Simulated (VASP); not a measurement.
# Bi (Im-3m) in VASP: further runs

Runs on Bi. Level: LDA. Tasks: relaxation of cell and atoms, single point.

Everything below comes from runs of VASP 6.6.1. Logs are shortened: lines on timing, memory, paths and dates and some standing lists are left out, and cuts for length are marked.

**1. The cell of the first run**

It takes space group Im-3m (No. 229, cubic). The conventional cell has a = 3.882 Å, b = 3.882 Å, c = 3.882 Å, α = 90.00°, β = 90.00°, γ = 90.00°. Bi (site symmetry m-3m) has 14 Bi at 3.36 to 3.88 Å within 4.4 Å.

This isn't the form of Bi at room conditions, which is rhombohedral.

**2. Relaxation of cell and atoms, LDA**

Input file INCAR:

```
PREC     = Accurate       # precision mode
ENCUT    = 500            # plane-wave cutoff, eV
EDIFF    = 1E-7           # SCF threshold, eV
ISMEAR   = -1             # smearing method
SIGMA    = 0.15           # smearing width, eV
LREAL    = False          # projectors in reciprocal space
LASPH    = True           # aspherical terms in the spheres
NELM     = 120            # most SCF steps
ALGO     = Normal         # electronic algorithm
ISIF     = 3              # what is computed and relaxed
LWAVE    = False          # write WAVECAR
LCHARG   = False          # write CHGCAR
GGA      = CA             # functional
IBRION   = 2              # ionic algorithm
NSW      = 80             # ionic steps
EDIFFG   = -0.001         # ionic threshold
GGA_COMPAT= False        
NELMIN   = 4
```

Input file KPOINTS:

```
regular mesh
0
Gamma
  16 16 16
```

Input file POSCAR:

```
Bi
1.0
   -1.9411403364      1.9411403364      1.9411403364
    1.9411403364     -1.9411403364      1.9411403364
    1.9411403364      1.9411403364     -1.9411403364
Bi
1
Direct
    0.0000000000      0.0000000000      0.0000000000
```

Potentials or basis: VASP PAW LDA potentials, release 64 (Bi_d).

Run with:

```console
$ cat potpaw_LDA.64/Bi_d/POTCAR > POTCAR
$ mpirun -np 1 vasp_std > vasp.out
```

OUTCAR:

```text
PREC = Accurate
   ENCUT = 500
   EDIFF = 1E-7
   ISMEAR = -1
   LREAL = False
   LASPH = True
   NELM = 120
   ISIF = 3
   GGA = CA
   IBRION = 2
   NSW = 80
   EDIFFG = -0.001
   NELMIN = 4

 ion  position               nearest neighbor table
   1  0.000  0.000  0.000-

  LATTYP: Found a body centered cubic cell.
 ALAT       =     3.8822806728

  Lattice vectors:

 A1 = (  -1.9411403364,   1.9411403364,   1.9411403364)
 A2 = (   1.9411403364,  -1.9411403364,   1.9411403364)
 A3 = (   1.9411403364,   1.9411403364,  -1.9411403364)

Analysis of symmetry for initial positions (statically):
=====================================================================
 Subroutine PRICEL returns:
 Original cell was already a primitive cell.

 Routine SETGRP: Setting up the symmetry group for a
 body centered cubic supercell.

 Subroutine GETGRP returns: Found 48 space group operations
 (whereof 48 operations were pure point group operations)
 out of a pool of 48 trial point group operations.

The static configuration has the point symmetry O_h .

Analysis of symmetry for dynamics (positions and initial velocities):
=====================================================================
 Subroutine PRICEL returns:
 Original cell was already a primitive cell.

 Routine SETGRP: Setting up the symmetry group for a
 body centered cubic supercell.

 Subroutine GETGRP returns: Found 48 space group operations
 (whereof 48 operations were pure point group operations)
 out of a pool of 48 trial point group operations.

The dynamic configuration has the point symmetry O_h .

 Subroutine INISYM returns: Found 48 space group operations
 (whereof 48 operations are pure point group operations),
 and found     1 'primitive' translations

----------------------------------------------------------------------------------------

                                     Primitive cell

  volume of cell :      29.2571

  direct lattice vectors                    reciprocal lattice vectors
    -1.941140336  1.941140336  1.941140336     0.000000000  0.257580552  0.257580552
     1.941140336 -1.941140336  1.941140336     0.257580552  0.000000000  0.257580552
     1.941140336  1.941140336 -1.941140336     0.257580552  0.257580552  0.000000000

  length of vectors
     3.362153687  3.362153687  3.362153687     0.364273911  0.364273911  0.364273911

  position of ions in fractional coordinates (direct lattice)
     0.000000000  0.000000000  0.000000000

  ion indices of the primitive-cell ions
   primitive index   ion index
                 1           1

----------------------------------------------------------------------------------------

 KPOINTS: regular mesh

Automatic generation of k-mesh.
 Grid dimensions read from file:
 generate k-points for:   16   16   16

 Generating k-lattice:

  Cartesian coordinates                     Fractional coordinates (reciprocal lattice)
     0.000000000  0.016098785  0.016098785     0.062500000  0.000000000  0.000000000
     0.016098785  0.000000000  0.016098785     0.000000000  0.062500000  0.000000000
     0.016098785  0.016098785  0.000000000     0.000000000  0.000000000  0.062500000

  Length of vectors
     0.022767119  0.022767119  0.022767119

  Shift w.r.t. Gamma in fractional coordinates (k-lattice)
     0.000000000  0.000000000  0.000000000

 Subroutine IBZKPT returns following result:
 ===========================================

 Found    145 irreducible k-points:

 Following reciprocal coordinates:
            Coordinates               Weight
  0.000000  0.000000  0.000000      1.000000
  0.062500  0.000000  0.000000     12.000000
  0.125000  0.000000  0.000000     12.000000
  0.187500  0.000000  0.000000     12.000000
  0.250000  0.000000  0.000000     12.000000
  0.312500  0.000000  0.000000     12.000000
[... 16 lines left out ...]
  0.187500  0.187500  0.000000     24.000000
  0.250000  0.187500  0.000000     48.000000
 [... further k-points ...]
   k-points           NKPTS =    145   k-points in BZ     NKDIM =    145   number of bands    NBANDS=     11
   number of dos      NEDOS =    301   number of ions     NIONS =      1
   total plane-waves  NPLWV =  21952
   dimension x,y,z NGX =    28 NGY =   28 NGZ =   28
   dimension x,y,z NGXF=    56 NGYF=   56 NGZF=   56
   ions per type =               1
   NGX,Y,Z   is equivalent  to a cutoff of  13.84, 13.84, 13.84 a.u.
   NGXF,Y,Z  is equivalent  to a cutoff of  27.69, 27.69, 27.69 a.u.
 SYSTEM =  unknown system
   PREC   = accura    normal or accurate (medium, high low for compatibility)
   ISTART =      0    job   : 0-new  1-cont  2-samecut
   ICHARG =      2    charge: 1-file 2-atom 10-const
   ISPIN  =      1    spin polarized calculation?
   LNONCOLLINEAR =      F non collinear calculations
   LSORBIT =      F    spin-orbit coupling
   LASPH  =      T    aspherical Exc in radial PAW
   ENCUT  =  500.0 eV  36.75 Ry    6.06 a.u.   6.13  6.13  6.13*2*pi/ulx,y,z
[... 51 lines left out ...]

------------------------ aborting loop because EDIFF is reached ----------------------------------------

  FORCE on cell =-STRESS in cart. coord.  units (eV):
  Direction    XX          YY          ZZ          XY          YZ          ZX
  --------------------------------------------------------------------------------------
  -------------------------------------------------------------------------------------
  Total        0.0569212      0.0569212      0.0569212     -0.0000000      0.0000000     -0.0000000
  in kB        3.1171234      3.1171234      3.1171234     -0.0000000      0.0000000     -0.0000000
  external PRESSURE =       3.1171234 kB  Pullay stress =       0.0000000 kB

 VOLUME and BASIS-vectors are now :
 -----------------------------------------------------------------------------
  energy-cutoff  :      500.00
  volume of cell :       29.26
      direct lattice vectors                 reciprocal lattice vectors
    -1.941140336  1.941140336  1.941140336     0.000000000  0.257580552  0.257580552
     1.941140336 -1.941140336  1.941140336     0.257580552  0.000000000  0.257580552
     1.941140336  1.941140336 -1.941140336     0.257580552  0.257580552  0.000000000
[... 36 lines left out ...]
 POSITION                                       TOTAL-FORCE (eV/Angst)
 -----------------------------------------------------------------------------------
      0.00000      0.00000      3.89294         0.000000      0.000000     -0.000000
 -----------------------------------------------------------------------------------
    total drift:                                0.000000     -0.000000      0.000000

  FREE ENERGIE OF THE ION-ELECTRON SYSTEM (eV)
  ---------------------------------------------------
  free  energy   TOTEN  =        -4.4897084824 eV

  energy  without entropy=       -4.4425555019  energy(sigma->0) =       -4.46613199

--------------------------------------- Ionic step        3  -------------------------------------------

 number of electron      15.0000005 magnetization

 Free energy of the ion-electron system (eV)
  ---------------------------------------------------
  ext. energy  EPLUGINS =         0.00000000
  ---------------------------------------------------
  free energy    TOTEN  =        -4.48977079 eV

  energy without entropy =       -4.44279548  energy(sigma->0) =       -4.46628313

 E-fermi :   8.3894     XC(G=0): -10.8028

 val. band max:        8.3432010073   @ k =  -0.4375   0.5000   0.1250
 cond. band min:       8.3933874007   @ k =   0.3125   0.1250   0.0625
 fundamental gap:      0.0501863934
 Fermi energy:         8.3893933552

 k-point     1 :       0.0000    0.0000    0.0000
  band No.  band energies     occupation
      1     -14.6171      2.00000
      2     -14.6171      2.00000
      3     -14.6171      2.00000
      4     -14.4591      2.00000
      5     -14.4591      2.00000
      6      -5.5359      2.00000
      7      13.8717      0.00000
      8      13.8717      0.00000
      9      13.8717      0.00000
     10      18.3941      0.00000
     11      18.9337      0.00000

 k-point     2 :       0.0625    0.0000    0.0000
  band No.  band energies     occupation
      1     -14.6189      2.00000
      2     -14.6139      2.00000
      3     -14.6075      2.00000
      4     -14.4613      2.00000
      5     -14.4594      2.00000
      6      -5.4596      2.00000
      7      13.0583      0.00000
      8      13.6265      0.00000
      9      13.7967      0.00000
     10      18.1940      0.00000
     11      18.5822      0.00000
[... 295 lines left out ...]
 k-point    24 :       0.2500    0.1875    0.0000
  band No.  band energies     occupation
      1     -14.6334      2.00000
      2     -14.5693      2.00000
      3     -14.4838      2.00000
      4     -14.4751      2.00000
      5     -14.4182      2.00000
      6      -2.9616      2.00000
      7       5.2976      2.00000
      8       8.2445      1.44856
      9      11.4348      0.00000
     10      16.6499      0.00000
     11      18.0365      0.00000

 [... further k-points ...]

------------------------ aborting loop because EDIFF is reached ----------------------------------------

  FORCE on cell =-STRESS in cart. coord.  units (eV):
  Direction    XX          YY          ZZ          XY          YZ          ZX
  --------------------------------------------------------------------------------------
  -------------------------------------------------------------------------------------
  Total        0.0005571      0.0005571      0.0005571      0.0000000     -0.0000000      0.0000000
  in kB        0.0303554      0.0303554      0.0303554      0.0000000     -0.0000000      0.0000000
  external PRESSURE =       0.0303554 kB  Pullay stress =       0.0000000 kB

 VOLUME and BASIS-vectors are now :
 -----------------------------------------------------------------------------
  energy-cutoff  :      500.00
  volume of cell :       29.40
      direct lattice vectors                 reciprocal lattice vectors
    -1.944339959  1.944339959  1.944339959     0.000000000  0.257156676  0.257156676
     1.944339959 -1.944339959  1.944339959     0.257156676  0.000000000  0.257156676
     1.944339959  1.944339959 -1.944339959     0.257156676  0.257156676  0.000000000

 POSITION                                       TOTAL-FORCE (eV/Angst)
 -----------------------------------------------------------------------------------
      0.00000      0.00000      0.00000         0.000000      0.000000      0.000000
 -----------------------------------------------------------------------------------
    total drift:                               -0.000000     -0.000000     -0.000000

  FREE ENERGIE OF THE ION-ELECTRON SYSTEM (eV)
  ---------------------------------------------------
  free  energy   TOTEN  =        -4.4897707923 eV

  energy  without entropy=       -4.4427954755  energy(sigma->0) =       -4.46628313

 reached required accuracy - stopping structural energy minimisation
```

It took 82 s on 1 thread of Intel Xeon (Emerald Rapids), shared host; peak memory 0.17 GiB.

What came out:

```yaml
Free_energy: -4.4898 eV
Relaxed_volume: 29.40 Å³/atom
Relaxed_cell: a = 3.368 Å, b = 3.368 Å, c = 3.368 Å, α = 109.47°, β = 109.47°, γ = 109.47°
Space_group_after_relaxing_to_0.1_Å: Im-3m (No. 229)
Energy_gained_by_relaxing: 0.1 meV/atom
Ionic_steps: 3
Pressure_after_relaxing: 0.0 GPa
Band_gap_on_the_k_mesh: zero (an odd number of electrons rules out a gap without spin polarisation)
```

The path:
```
step  energy change (eV)  largest force (eV/Å)  pressure (GPa)  volume (Å³)
   1              0.0000                0.0000            0.31        29.26
   2             -0.0001                0.0000           -0.20        29.50
   3             -0.0001                0.0000            0.00        29.40
```

Final structure:
```
CELL_PARAMETERS angstrom
-1.94434 1.94434 1.94434
1.94434 -1.94434 1.94434
1.94434 1.94434 -1.94434
ATOMIC_POSITIONS crystal
Bi 0.00000 0.00000 0.00000
```

Caveat: spin-orbit coupling is left out, which moves the levels of the heavy elements.

**3. Single point, LDA (26.62 Å³/atom)**

This run uses another cell than the first one, of 26.62 Å³/atom.

Input file INCAR:

```
PREC = Accurate ; ENCUT = 500
EDIFF = 1E-6 ; ISMEAR = 0
SIGMA = 0.1 ; LREAL = F
LASPH = T ; NELM = 120
ALGO = Normal ; ISIF = 2
LWAVE = F ; LCHARG = F
NBANDS = 14 ; GGA_COMPAT = F
```

KPOINTS is that of step 2.

Input file POSCAR:

```
Bi
1.0
   -1.8810661356      1.8810661356      1.8810661356
    1.8810661356     -1.8810661356      1.8810661356
    1.8810661356      1.8810661356     -1.8810661356
Bi
1
Direct
    0.0000000000      0.0000000000      0.0000000000
```

Potentials or basis: VASP PAW LDA potentials, release 64 (Bi_d).

Run with:

```console
$ cat potpaw_LDA.64/Bi_d/POTCAR > POTCAR
$ mpirun -np 1 vasp_std > vasp.out
```

Wall time 25 s (1 thread of Intel Xeon 8481C, shared host); peak memory 0.16 GiB.

It converged, with:

```yaml
Free_energy: -4.4070 eV
Pressure: 7.9 GPa
Band_gap_on_the_k_mesh: zero (an odd number of electrons rules out a gap without spin polarisation)
```

Levels at points of the mesh, in eV from the Fermi level:
```
           k point  band 4  band 5  band 6  band 7  band 8  band 9  band 10  band 11  band 12  band 13
(0.00, 0.00, 0.00)  -22.89  -22.89  -14.70    6.31    6.31    6.31    10.54    10.54    10.54    11.50
(0.50, 0.00, 0.00)  -22.90  -22.75  -10.69   -6.01    1.88    3.87     6.71     8.12    13.42    14.21
(0.50, 0.50, 0.50)  -22.79  -22.79   -7.81   -2.16   -2.16   -2.16     3.51     3.51    15.77    19.11
```

Caveat: the cell stands under pressure; spin-orbit coupling is left out, which moves the levels of the heavy elements.

**4. Relaxation of cell and atoms, LDA**

This run uses another cell than the first one, of 31.12 Å³/atom.

Input file INCAR:

```
PREC     = Accurate       # precision mode
ENCUT    = 500            # plane-wave cutoff, eV
EDIFF    = 1E-7           # SCF threshold, eV
ISMEAR   = 0              # smearing method
SIGMA    = 0.1            # smearing width, eV
LREAL    = False          # projectors in reciprocal space
LASPH    = True           # aspherical terms in the spheres
NELM     = 120            # most SCF steps
ALGO     = Normal         # electronic algorithm
ISIF     = 3              # what is computed and relaxed
LWAVE    = False          # write WAVECAR
LCHARG   = False          # write CHGCAR
GGA      = CA             # functional
IBRION   = 2              # ionic algorithm
NSW      = 100            # ionic steps
EDIFFG   = -0.002         # ionic threshold
GGA_COMPAT= False        
NELMIN   = 4
```

Input file KPOINTS:

```
Automatic mesh
0
Gamma
  16 16 16
```

Input file POSCAR:

```
Bi
1.0
   -1.9814305318      1.9814305318      1.9814305318
    1.9814305318     -1.9814305318      1.9814305318
    1.9814305318      1.9814305318     -1.9814305318
Bi
1
Direct
    0.0000000000      0.0000000000      0.0000000000
```

Run with:

```console
$ cat potpaw_LDA.64/Bi_d/POTCAR > POTCAR
$ mpirun -np 1 vasp_std > vasp.out
```

Run time: 4.9 min. Hardware: 1 thread of Intel Xeon 8481C, shared host; peak memory 0.19 GiB.

The run converged. Its results:

```
Free energy                           : -4.4684 eV
Relaxed volume                        : 29.29 Å³/atom
Relaxed cell                          : a = 3.363 Å, b = 3.363 Å, c = 3.363 Å, α = 109.47°, β = 109.47°, γ = 109.47°
Space group after relaxing (to 0.1 Å) : Im-3m (No. 229)
Energy gained by relaxing             : 19.8 meV/atom
Ionic steps                           : 18
Pressure after relaxing               : 0.0 GPa
Band gap on the k mesh                : zero (an odd number of electrons rules out a gap without spin polarisation)
```

The path:
| step | energy change (eV) | largest force (eV/Å) | pressure (GPa) | volume (Å³) |
| --- | --- | --- | --- | --- |
| 1 | 0.0000 | 0.0000 | -3.27 | 31.12 |
| 2 | -0.0133 | 0.0000 | 2.30 | 28.34 |
| 3 | -0.0198 | 0.0000 | 0.02 | 29.30 |
| 4 | -0.0198 | 0.0000 | -0.09 | 29.33 |
| 5 | -0.0198 | 0.0000 | -0.09 | 29.33 |
| 6 | -0.0198 | 0.0000 | -0.09 | 29.33 |
| 7 | -0.0198 | 0.0000 | -0.07 | 29.33 |
| 8 | -0.0198 | 0.0000 | -0.07 | 29.33 |
| 9 | -0.0198 | 0.0000 | -0.07 | 29.32 |
| 10 | -0.0198 | 0.0000 | -0.07 | 29.32 |
| 11 | -0.0198 | 0.0000 | -0.07 | 29.32 |
| 12 | -0.0198 | 0.0000 | -0.07 | 29.32 |
| 13 | -0.0198 | 0.0000 | -0.06 | 29.31 |
| 14 | -0.0198 | 0.0000 | -0.05 | 29.29 |
| 15 | -0.0198 | 0.0000 | 0.08 | 29.26 |
| 16 | -0.0198 | 0.0000 | 0.09 | 29.28 |
| 17 | -0.0198 | 0.0000 | 0.03 | 29.29 |
| 18 | -0.0198 | 0.0000 | 0.01 | 29.29 |

Final structure:
```
Bi
1.0
    -1.94189    1.94189    1.94189
     1.94189   -1.94189    1.94189
     1.94189    1.94189   -1.94189
Bi
1
Direct
  0.00000 0.00000 0.00000
```

Levels at points of the mesh, in eV from the Fermi level:
| k point | band 5 | band 6 | band 7 | band 8 | band 9 | band 10 |
| --- | --- | --- | --- | --- | --- | --- |
| (0.00, 0.00, 0.00) | -22.85 | -13.95 | 5.52 | 5.52 | 5.52 | 10.06 |
| (0.50, 0.00, 0.00) | -22.75 | -10.56 | -5.41 | 1.67 | 3.61 | 6.29 |
| (0.50, 0.50, 0.50) | -22.77 | -8.18 | -1.94 | -1.94 | -1.94 | 3.57 |

Caveat: spin-orbit coupling is left out, which moves the levels of the heavy elements.

**5. Summary**

```tsv
task	cell	smearing	gap on the mesh (eV)	pressure (GPa)	relaxed volume (Å³/atom)
relaxation of cell and atoms	relaxed from a = 3.362 Å, angles 109.5°, 1 atom	fermi-dirac 0.15 eV	none	0.0	29.40
single point	a = 3.258 Å, angles 109.5°, 1 atom	gaussian 0.1 eV	none	7.9	-
relaxation of cell and atoms	relaxed from a = 3.432 Å, angles 109.5°, 1 atom	gaussian 0.1 eV	none	0.0	29.29
```

Alike in all rows: level LDA; potentials or basis VASP PAW LDA potentials, release 64 (Bi_d); no spin polarisation; k mesh 16 × 16 × 16; cutoff (eV) 500.

Caveats: spin-orbit coupling is left out, which moves the levels of the heavy elements; the cell stands under pressure (at least some runs).

Absolute energies hang on the potentials; compare differences alone.

The gap in the log of VASP goes by the Fermi energy; the results here count the filled bands.